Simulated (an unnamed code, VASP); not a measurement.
## SrCuB5: VASP beside the unnamed code

File INCAR:

```
SYSTEM = SrCuB5
PREC     = Accurate       ! precision mode
ENCUT    = 600            ! plane-wave cutoff, eV
EDIFF    = 1E-7           ! SCF threshold, eV
ISMEAR   = 0              ! smearing method
SIGMA    = 0.1            ! smearing width, eV
LREAL    = .False.        ! projectors in reciprocal space
LASPH    = .True.         ! aspherical terms in the spheres
NELM     = 80             ! most SCF steps
ALGO     = Normal         ! electronic algorithm
ISIF     = 3              ! what is computed and relaxed
LWAVE    = .False.        ! write WAVECAR
LCHARG   = .False.        ! write CHGCAR
GGA      = PE             ! functional
IBRION   = 2              ! ionic algorithm
NSW      = 90             ! ionic steps
EDIFFG   = -0.04          ! ionic threshold
```

File KPOINTS:

```
regular mesh
0
Gamma
  6 6 6
  0 0 0
```

POSCAR

```
SrCuB5
1.0
    2.5474932200      1.4707959000      5.3408262600
   -2.5474932200      1.4707959000      5.3408262600
    0.0000000000     -2.9415917900      5.3408262600
Sr Cu B
1 1 5
Direct
    0.0000000000      0.0000000000      0.0000000000
    0.5000000000      0.5000000000      0.5000000000
    0.5000000000      0.5000000000      0.0000000000
    0.0000000000      0.5000000000      0.5000000000
    0.5000000000      0.0000000000      0.5000000000
    0.1447503100      0.1447503100      0.1447503100
    0.8552496900      0.8552496900      0.8552496900
```

Input for the unnamed code:

```yaml
crystal:
  lattice:
    - [2.54749322, 1.4707959, 5.34082626]
    - [-2.54749322, 1.4707959, 5.34082626]
    - [0.0, -2.94159179, 5.34082626]
  atoms:
    - { symbol: Sr, position: [0.0, 0.0, 0.0] }
    - { symbol: Cu, position: [0.5, 0.5, 0.5] }
    - { symbol: B, position: [0.5, 0.5, 0.0] }
    - { symbol: B, position: [0.0, 0.5, 0.5] }
    - { symbol: B, position: [0.5, 0.0, 0.5] }
    - { symbol: B, position: [0.14475031, 0.14475031, 0.14475031] }
    - { symbol: B, position: [0.85524969, 0.85524969, 0.85524969] }
basis:
  ecutwfc: 420
kpoints:
  mp_grid: { grid: [6, 6, 6] }
hamiltonian:
  xc: pbe
scf:
  occupations: { method: gaussian, width: 0.1 }
  lower_state_search: "off"
output:
  forces: true
  stress: true
  eigenvalues: true
relax:
  adjacent_minimum: "off"
  f_tol: 0.04
  max_steps: 70
  cell: { stress_tol: 0.4 }
```

Alike in both runs: task relaxation of cell and atoms; functional PBE; k mesh 6 × 6 × 6; occupations gaussian, width 0.1 eV; no spin polarisation.

|  | VASP | unnamed code |
| --- | --- | --- |
| version | VASP 6.6.1 | unnamed code |
| potentials or method | VASP PAW PBE potentials, release 64 (Sr_sv, Cu, B), cutoff 600 eV | scalar-relativistic, plane waves, PAW |
| valence electrons in the cell | 36 | 44 |

|  | VASP | unnamed code | unnamed code less VASP |
| --- | --- | --- | --- |
| gap on the k mesh at the Fermi level, each at its own relaxed structure (eV) | none | none | - |
| relaxed volume (Å³/atom) | 13.13 | 13.07 | -0.067 |
| relaxed cell length with the largest relative difference (Å) | 4.680 | 4.669 | -0.0111 |

A gap of «none» marks a metal or a gap that the smearing closes. VASP's potentials hold 36 valence electrons a cell and the unnamed code's 44, so a difference there can come from the potentials and not from the codes.

Noted on VASP's run: the volume moved by over 15 %.

How long it took:

|  | VASP | unnamed code |
| --- | --- | --- |
| wall time | not given | 5.1 min |
| run on | 1 core | 1 thread |
| processor | AMD EPYC 9R45 (Zen 5) | AMD EPYC (Zen 3) |
| launch command | `mpirun -np 1 vasp_std > vasp.out` | `dft run input.yaml --threads 1 --pin off --max-ram 2560MiB --backend cpu --events-out ev --progress --plain --runs-dir out` |

Each time is that of a single run on a shared host, so it is rough. The unnamed code's time covers its whole relaxation, of 19 steps. The unnamed code was a development build. These times show the scale of the cost.
